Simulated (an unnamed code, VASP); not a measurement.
EuO in VASP and in the unnamed code

Contents of POSCAR:

```
EuO
1.0
    0.0000000000      2.4897211931      2.4897211931
    2.4897211931      0.0000000000      2.4897211931
    2.4897211931      2.4897211931      0.0000000000
Eu O
1 1
Direct
    0.0000000000      0.0000000000      0.0000000000
    0.5000000000      0.5000000000      0.5000000000
```

The input INCAR.step1:

```
ALGO = Normal
EDIFF = 1E-5
ENCUT = 800
GGA = PE
GGA_COMPAT = F
ISMEAR = 0
ISPIN = 2
LASPH = T
LCHARG = F
LMAXMIX = 6
LREAL = F
LWAVE = T
MAGMOM = 7.3 0
NBANDS = 22
NELM = 200
PREC = Accurate
SIGMA = 0.05
```

The input INCAR.step2:

```
ALGO = Normal
EDIFF = 1E-6
ENCUT = 800
GGA_COMPAT = F
ISIF = 2
ISMEAR = 0
ISPIN = 2
ISTART = 1
LASPH = T
LCHARG = F
LMAXMIX = 6
LMIXTAU = T
LORBIT = 11
LREAL = F
LWAVE = F
MAGMOM = 7.3 0
METAGGA = R2SCAN
NBANDS = 22
NELM = 200
PREC = Accurate
SIGMA = 0.05
```

Contents of KPOINTS:

```
k-points
0
Gamma
  12 12 12
```

Input for the unnamed code:

```yaml
crystal:
  lattice:
    - [0.0, 2.4897211931, 2.4897211931]
    - [2.4897211931, 0.0, 2.4897211931]
    - [2.4897211931, 2.4897211931, 0.0]
  atoms:
    - { symbol: Eu, position: [0.0, 0.0, 0.0], spin: 7.3 }
    - { symbol: O, position: [0.5, 0.5, 0.5] }
basis:
  ecutwfc: 500
  ecutrho_ratio: 4
kpoints:
  mp_grid: { grid: [12, 12, 12] }
hamiltonian:
  xc: r2scan
scf:
  occupations: { method: gaussian, width: 0.05 }
output:
  forces: true
  stress: true
  eigenvalues: true
  populations: true
magnetization:
  spin_polarized: true
```

Alike in both runs: task single point; functional r2SCAN; k mesh 12 × 12 × 12; occupations gaussian, width 0.05 eV; collinear spin.

|  | VASP | unnamed code |
| --- | --- | --- |
| version | VASP 6.6.1 | unnamed code |
| potentials or method | VASP PAW PBE potentials, release 64 (Eu, O) | scalar-relativistic, plane waves, PAW |
| plane-wave cutoff (eV) | 800 | 500 |
| valence electrons in the cell | 23 | 23 |

```tsv
	VASP	unnamed code	unnamed code less VASP
gap on the k mesh at the Fermi level (eV)	none	none	-
pressure (GPa)	4.4	4.7	+0.23
net moment per atom (μB)	3.48	3.48	+0.002
size of the moment on the site where the two differ most (μB)	6.52	6.62	+0.100
```

VASP's potentials were made for PBE, not for r2SCAN. Site moments also hang on the region over which each program counts them. A gap of «none» marks a metal or a gap that the smearing closes. The functional is the same, so the differences come from potentials, cutoffs and numerics. The unnamed code's warnings: given moment on shells, stability check not made.

Spin-orbit coupling is off throughout.

Cost of the runs:

- unnamed code: 8.4 s of wall time on 4 threads of an Arm Neoverse V1, started by `dft run input.yaml --threads 4 --pin off --max-ram 10240MiB --backend cpu --events-out ev --progress --plain --runs-dir out`.

Each time is that of a single run on a shared host, so it is rough. A time includes anything else that the run computed. The unnamed code was a development build.
